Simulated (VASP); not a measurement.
# Sb in VASP: single point with PBE+D3(BJ)

Aim: the single point of Sb with PBE+D3(BJ).

All numbers are computed with VASP 6.6.1; they aren't measurements. Logs are shortened: lines on timing, memory, paths and dates and some standing lists are left out, and cuts for length are marked.

## Step 1: The cell of the first run

The cell holds a sheet with vacuum, 2 atoms: a = 4.080 Å, b = 4.080 Å, c = 15.650 Å, α = 90.00°, β = 90.00°, γ = 120.00°.

## Step 2: Single point, PBE+D3(BJ)

INCAR reads:

```
SYSTEM = Sb
ALGO = Normal ; DIPOL = 0.5 0.5 0.500
EDIFF = 1E-6 ; ENCUT = 400
GGA = PE ; GGA_COMPAT = .False.
IDIPOL = 3 ; ISIF = 2
ISMEAR = 0 ; IVDW = 12
LASPH = .True. ; LCHARG = .False.
LDIPOL = .True. ; LREAL = .False.
LWAVE = .False. ; NBANDS = 12
NELM = 120 ; NELMDL = -8
PREC = Accurate ; SIGMA = 0.03
```

KPOINTS reads:

```
k-points
0
Gamma
  12 12 1
  0 0 0
```

POSCAR reads:

```
Sb
1.0
    4.0800000000      0.0000000000      0.0000000000
   -2.0400000000      3.5333836474      0.0000000000
    0.0000000000      0.0000000000     15.6500000000
Sb
2
Direct
    0.3333330000      0.6666670000      0.4472843450
    0.6666670000      0.3333330000      0.5527156550
```

Potentials or basis: VASP PAW PBE potentials, release 64 (Sb).

Started as:

```
$ cat potpaw_PBE.64/Sb/POTCAR > POTCAR
$ mpirun -np 1 vasp_std > vasp.out
```

OUTCAR:

```text
SYSTEM = Sb
   EDIFF = 1E-6
   ENCUT = 400
   GGA = PE
   ISIF = 2
   ISMEAR = 0
   IVDW = 12
   LASPH = .True.
   LREAL = .False.
   NELM = 120
   NELMDL = -8
   PREC = Accurate
 IVDW          = 12

 ion  position               nearest neighbor table
   1  0.333  0.667  0.447-   2 2.88   2 2.88   2 2.88
   2  0.667  0.333  0.553-   1 2.88   1 2.88   1 2.88

  LATTYP: Found a hexagonal cell.
 ALAT       =     4.0800000000
 C/A-ratio  =     3.8357843137

  Lattice vectors:

 A1 = (   4.0800000000,   0.0000000000,   0.0000000000)
 A2 = (  -2.0400000000,   3.5333836474,   0.0000000000)
 A3 = (   0.0000000000,   0.0000000000,  15.6500000000)

Analysis of symmetry for initial positions (statically):
=====================================================================
 Subroutine PRICEL returns:
 Original cell was already a primitive cell.

 Routine SETGRP: Setting up the symmetry group for a
 hexagonal supercell.

 Subroutine GETGRP returns: Found 12 space group operations
 (whereof 12 operations were pure point group operations)
 out of a pool of 24 trial point group operations.

The static configuration has the point symmetry D_3d.

Analysis of symmetry for dynamics (positions and initial velocities):
=====================================================================
 Subroutine PRICEL returns:
 Original cell was already a primitive cell.

 Routine SETGRP: Setting up the symmetry group for a
 hexagonal supercell.

 Subroutine GETGRP returns: Found 12 space group operations
 (whereof 12 operations were pure point group operations)
 out of a pool of 24 trial point group operations.

The dynamic configuration has the point symmetry D_3d.

 Subroutine INISYM returns: Found 12 space group operations
 (whereof 12 operations are pure point group operations),
 and found     1 'primitive' translations

----------------------------------------------------------------------------------------

                                     Primitive cell

  volume of cell :     225.6136

  direct lattice vectors                    reciprocal lattice vectors
     4.080000000  0.000000000  0.000000000     0.245098039  0.141507419  0.000000000
    -2.040000000  3.533383647  0.000000000     0.000000000  0.283014838  0.000000000
     0.000000000  0.000000000 15.650000000     0.000000000  0.000000000  0.063897764

  length of vectors
     4.080000000  4.080000000 15.650000000     0.283014838  0.283014838  0.063897764

  position of ions in fractional coordinates (direct lattice)
     0.333333000  0.666667000  0.447284345
     0.666667000  0.333333000  0.552715655

  ion indices of the primitive-cell ions
   primitive index   ion index
                 1           1
                 2           2

----------------------------------------------------------------------------------------

 KPOINTS: k-points

Automatic generation of k-mesh.
 Grid dimensions read from file:
 generate k-points for:   12   12    1

 Generating k-lattice:

  Cartesian coordinates                     Fractional coordinates (reciprocal lattice)
     0.020424837  0.011792285  0.000000000     0.083333333 -0.000000000  0.000000000
     0.000000000  0.023584570  0.000000000     0.000000000  0.083333333  0.000000000
     0.000000000  0.000000000  0.063897764     0.000000000  0.000000000  1.000000000

  Length of vectors
     0.023584570  0.023584570  0.063897764

  Shift w.r.t. Gamma in fractional coordinates (k-lattice)
     0.000000000  0.000000000  0.000000000

 Subroutine IBZKPT returns following result:
 ===========================================

 Found     19 irreducible k-points:

 Following reciprocal coordinates:
            Coordinates               Weight
  0.000000  0.000000  0.000000      1.000000
  0.083333  0.000000  0.000000      6.000000
  0.166667  0.000000  0.000000      6.000000
  0.250000  0.000000  0.000000      6.000000
  0.333333  0.000000  0.000000      6.000000
  0.416667  0.000000  0.000000      6.000000
[... 11 lines left out ...]
  0.333333  0.250000  0.000000     12.000000
  0.333333  0.333333  0.000000      2.000000
   k-points           NKPTS =     19   k-points in BZ     NKDIM =     19   number of bands    NBANDS=     12
   number of dos      NEDOS =    301   number of ions     NIONS =      2
   total plane-waves  NPLWV =  84672
   dimension x,y,z NGX =    28 NGY =   28 NGZ =  108
   dimension x,y,z NGXF=    56 NGYF=   56 NGZF=  216
   ions per type =               2
   NGX,Y,Z   is equivalent  to a cutoff of  11.41, 11.41, 11.47 a.u.
   NGXF,Y,Z  is equivalent  to a cutoff of  22.82, 22.82, 22.95 a.u.
 SYSTEM =  Sb
   PREC   = accura    normal or accurate (medium, high low for compatibility)
   ISTART =      0    job   : 0-new  1-cont  2-samecut
   ICHARG =      2    charge: 1-file 2-atom 10-const
   ISPIN  =      1    spin polarized calculation?
   LNONCOLLINEAR =      F non collinear calculations
   LSORBIT =      F    spin-orbit coupling
   LASPH  =      T    aspherical Exc in radial PAW
   ENCUT  =  400.0 eV  29.40 Ry    5.42 a.u.   6.65  6.65 25.52*2*pi/ulx,y,z
   NELM   =    120;   NELMIN=  2; NELMDL= -8     # of ELM steps
   EDIFF  = 0.1E-05   stopping-criterion for ELM
   LREAL  =      F    real-space projection
   EDIFFG = 0.1E-04   stopping-criterion for IOM
   NSW    =      0    number of steps for IOM
   IBRION =     -1    ionic relax: 0-MD 1-quasi-New 2-CG
   NFREE  =      0    steps in history (QN), initial steepest desc. (CG)
   ISIF   =      2    stress and relaxation
   ISYM   =      2    0-nonsym 1-usesym 2-fastsym
   POTIM  = 0.5000    time-step for ionic-motion
   TEBEG  =    0.0;   TEEND  =   0.0 temperature during run
   PSTRESS=    0.0 pullay stress
   NELECT =      10.0000    total number of electrons
   NUPDOWN=      -1.0000    fix difference up-down
   EMIN   =  10.00;   EMAX   =-10.00  energy-range for DOS
   EFERMI =   0.00;   METHOD = LEGACY
   ISMEAR =     0;   SIGMA  =   0.03  broadening in eV -4-tet -1-fermi 0-gaus
   EFERMI_NEDOS =   21; number of points for ismear=-14 and -15
   IALGO  =     38    algorithm
   IMIX   =      4    mixing-type and parameters
     AMIX     =   0.40;   BMIX     =  1.00
     AMIX_MAG =   1.60;   BMIX_MAG =  1.00
  volume/ion in A,a.u.               =     112.81       761.26
  Fermi-wavevector in a.u.,A,eV,Ry     =   0.579366  1.094843  4.567000  0.335665
  Thomas-Fermi vector in A             =   1.623044
   LORBIT       =      0    0 simple, 1 ext, 2 COOP (PROOUT), +10 PAW based schemes
   GGA     = PE    functional components
   LHFCALC =     F    Hartree Fock is set to
   AEXX    =    0.0000 exact exchange contribution
   IVDW    =    12    specifies the selected vdW correction
   LEPSILON=     F    determine dielectric tensor
   LRPA    =     F    only Hartree local field effects (RPA)
 non-spin polarized calculation
 Gauss-broadening in eV      SIGMA  =   0.03
  energy-cutoff  :      400.00
  volume of cell :      225.61
 maximum number of plane-waves:      4137
 NGX is ok and might be reduce to    28

 dipolmoment           0.000000      0.000000     -0.000000 electrons x Angstroem

 number of electron      10.0000000 magnetization

 dipolmoment           0.000000      0.000000      0.000000 electrons x Angstroem

 Free energy of the ion-electron system (eV)
  ---------------------------------------------------
  ext. energy  EPLUGINS =         0.00000000
  ---------------------------------------------------
  free energy    TOTEN  =        -8.10329233 eV

  energy without entropy =       -8.10329233  energy(sigma->0) =       -8.10329233

 E-fermi :  -1.5587     XC(G=0):  -3.4530

 val. band max:       -1.7023524500   @ k =   0.0000   0.0000   0.0000
 cond. band min:      -0.4967585017   @ k =   0.3333   0.0000   0.0000
 fundamental gap:      1.2055939483
 Fermi energy:        -1.5586808886

 k-point     1 :       0.0000    0.0000    0.0000
  band No.  band energies     occupation
      1     -13.1430      2.00000
      2      -8.1041      2.00000
      3      -2.4327      2.00000
      4      -1.7024      2.00000
      5      -1.7024      2.00000
      6      -0.0850      0.00000
      7       1.0904      0.00000
      8       1.0905      0.00000
      9       2.5981      0.00000
     10       2.6693      0.00000
     11       4.2319      0.00000
     12       5.1096      0.00000

 k-point     2 :       0.0833    0.0000    0.0000
  band No.  band energies     occupation
      1     -13.0674      2.00000
      2      -8.0966      2.00000
      3      -2.4499      2.00000
      4      -2.3966      2.00000
      5      -1.8789      2.00000
      6       0.4018      0.00000
      7       1.0050      0.00000
      8       1.2582      0.00000
      9       2.7041      0.00000
     10       2.7565      0.00000
     11       4.2956      0.00000
     12       5.1909      0.00000

 k-point     3 :       0.1667    0.0000    0.0000
  band No.  band energies     occupation
      1     -12.8428      2.00000
      2      -8.1087      2.00000
      3      -3.5576      2.00000
      4      -2.3216      2.00000
      5      -2.2692      2.00000
      6       0.0512      0.00000
      7       1.5785      0.00000
      8       1.6078      0.00000
      9       2.9163      0.00000
     10       3.0477      0.00000
     11       4.3144      0.00000
     12       5.0643      0.00000

 k-point     4 :       0.2500    0.0000    0.0000
  band No.  band energies     occupation
      1     -12.4782      2.00000
      2      -8.2516      2.00000
      3      -4.4242      2.00000
      4      -2.6818      2.00000
      5      -2.3342      2.00000
      6      -0.4055      0.00000
      7       1.7342      0.00000
      8       1.7959      0.00000
      9       3.1638      0.00000
     10       3.4190      0.00000
     11       4.4288      0.00000
     12       5.3474      0.00000

 k-point     5 :       0.3333    0.0000    0.0000
  band No.  band energies     occupation
      1     -11.9964      2.00000
      2      -8.6518      2.00000
      3      -4.8349      2.00000
      4      -3.0173      2.00000
      5      -2.6130      2.00000
      6      -0.4968      0.00000
      7       1.3115      0.00000
      8       1.8549      0.00000
      9       3.6106      0.00000
     10       3.7241      0.00000
     11       4.4201      0.00000
     12       5.7266      0.00000
[... 153 lines left out ...]
      1     -10.9358      2.00000
      2      -9.6847      2.00000
      3      -4.9270      2.00000
      4      -3.8879      2.00000
      5      -3.2641      2.00000
      6       0.2455      0.00000
      7       1.2094      0.00000
      8       1.4990      0.00000
      9       3.7167      0.00000
     10       5.4072      0.00000
     11       5.5965      0.00000
     12       5.6806      0.00000

 k-point    17 :       0.2500    0.2500    0.0000
  band No.  band energies     occupation
      1     -11.2813      2.00000
      2      -9.2715      2.00000
      3      -4.8341      2.00000
      4      -4.3185      2.00000
      5      -2.8428      2.00000
      6       0.2097      0.00000
      7       0.9705      0.00000
      8       2.1696      0.00000
      9       4.3957      0.00000
     10       4.6205      0.00000
     11       4.9815      0.00000
     12       5.0810      0.00000

 k-point    18 :       0.3333    0.2500    0.0000
  band No.  band energies     occupation
      1     -10.7690      2.00000
      2      -9.7799      2.00000
      3      -5.1686      2.00000
      4      -3.9510      2.00000
      5      -3.2401      2.00000
      6      -0.1104      0.00000
      7       1.4414      0.00000
      8       1.9509      0.00000
      9       4.5373      0.00000
     10       5.0605      0.00000
     11       5.3884      0.00000
     12       5.7468      0.00000

 k-point    19 :       0.3333    0.3333    0.0000
  band No.  band energies     occupation
      1     -10.2623      2.00000
      2     -10.2622      2.00000
      3      -5.3441      2.00000
      4      -3.5873      2.00000
      5      -3.5872      2.00000
      6      -0.3162      0.00000
      7       1.8255      0.00000
      8       1.8256      0.00000
      9       4.8362      0.00000
     10       5.6050      0.00000
     11       5.6050      0.00000
     12       6.0642      0.00000

------------------------ aborting loop because EDIFF is reached ----------------------------------------

 vacuum level on the upper side and lower side of the slab       (xc-potential included)        -0.136        -0.136

 Edisp (eV)   -0.47231

 E8    (eV) :    -0.2343

  FORCE on cell =-STRESS in cart. coord.  units (eV):
  Direction    XX          YY          ZZ          XY          YZ          ZX
  --------------------------------------------------------------------------------------
  -------------------------------------------------------------------------------------
  Total      -0.11316    -0.11316     0.06882     0.00000     0.00000    -0.00000
  in kB      -0.80359    -0.80359     0.48869     0.00000     0.00000    -0.00000
  external pressure =       -0.37 kB  Pullay stress =        0.00 kB

 VOLUME and BASIS-vectors are now :
 -----------------------------------------------------------------------------
  energy-cutoff  :      400.00
  volume of cell :      225.61
      direct lattice vectors                 reciprocal lattice vectors
     4.080000000  0.000000000  0.000000000     0.245098039  0.141507419  0.000000000
    -2.040000000  3.533383647  0.000000000     0.000000000  0.283014838  0.000000000
     0.000000000  0.000000000 15.650000000     0.000000000  0.000000000  0.063897764

 POSITION                                       TOTAL-FORCE (eV/Angst)
 -----------------------------------------------------------------------------------
     -0.00000      2.35559      7.00000        -0.000000     -0.000000     -0.050219
      2.04000      1.17779      8.65000         0.000000      0.000000      0.050219
 -----------------------------------------------------------------------------------
    total drift:                                0.000000     -0.000000      0.000000

  FREE ENERGIE OF THE ION-ELECTRON SYSTEM (eV)
  ---------------------------------------------------
  free  energy   TOTEN  =        -8.5756037398 eV

  energy  without entropy=       -8.5756037398  energy(sigma->0) =       -8.57560374

 vacuum level on the upper side and lower side of the slab         2.928         2.928
```

Run time: 63 s. Hardware: 1 thread of Intel Xeon 8481C, shared host; peak memory 0.27 GiB.

Results:

| Quantity | Value |
| --- | --- |
| Free energy | -8.5756 eV |
| Largest force | 0.050 eV/Å |
| Band gap on the k mesh | 1.21 eV (least direct gap 1.62 eV) |
| Dispersion energy per atom | -0.236 eV |

Forces in eV/Å, atoms in the order of the input:
```
Sb   0.000  0.000 -0.050
Sb   0.000  0.000  0.050
```

Caveat: spin-orbit coupling is left out, which moves the levels of the heavy elements.
